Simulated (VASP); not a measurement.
A run of VASP 6.6.1 is set up as follows.

The input INCAR:

```
PREC     = Accurate       # precision mode
ENCUT    = 600            # plane-wave cutoff, eV
EDIFF    = 1E-7           # SCF threshold, eV
ISMEAR   = 0              # smearing method
SIGMA    = 0.05           # smearing width, eV
LREAL    = F              # projectors in reciprocal space
LASPH    = T              # aspherical terms in the spheres
NELM     = 60             # most SCF steps
ALGO     = Normal         # electronic algorithm
ISIF     = 4              # what is computed and relaxed
LWAVE    = F              # write WAVECAR
LCHARG   = F              # write CHGCAR
GGA      = PE             # functional
IBRION   = 2              # ionic algorithm
NSW      = 60             # ionic steps
EDIFFG   = -0.01          # ionic threshold
```

The input KPOINTS:

```
Automatic mesh
0
Gamma
  10 10 8
```

Contents of POSCAR:

```
SnO
1.0
    3.8340010183      0.0000000000      0.0000000000
    0.0000000000      3.8340010183      0.0000000000
    0.0000000000      0.0000000000      4.9522364937
Sn O
2 2
Direct
    0.0000000000      0.5000000000      0.2324274753
    0.5000000000      0.0000000000      0.7675725247
    0.0000000000      0.0000000000      0.0000000000
    0.5000000000      0.5000000000      0.0000000000
```

Potentials or basis: VASP PAW PBE potentials, release 64 (Sn_d, O).

The run is started by

```bash
$ cat potpaw_PBE.64/Sn_d/POTCAR potpaw_PBE.64/O/POTCAR > POTCAR
$ mpirun -np 1 vasp_std > vasp.out
```

What does it give for the band gap on the k mesh?

0.22 eV (least direct gap 2.01 eV).

Final structure:
```
CELL_PARAMETERS angstrom
3.85560 0.00000 0.00000
0.00000 3.85560 0.00000
0.00000 0.00000 4.89690
ATOMIC_POSITIONS crystal
Sn 0.00000 0.50000 0.23719
Sn 0.50000 0.00000 0.76281
O 0.00000 0.00000 0.00000
O 0.50000 0.50000 0.00000
```

Caveat: semilocal functionals underestimate gaps, and a narrow one can read as zero; spin-orbit coupling is left out, which moves the levels of the heavy elements. A k mesh can miss the band edges.

The PBE cell relaxation behind this (4 atoms in its input) took 22 min of wall time on one MPI rank of Intel Xeon 8259CL. The host was shared with other jobs.
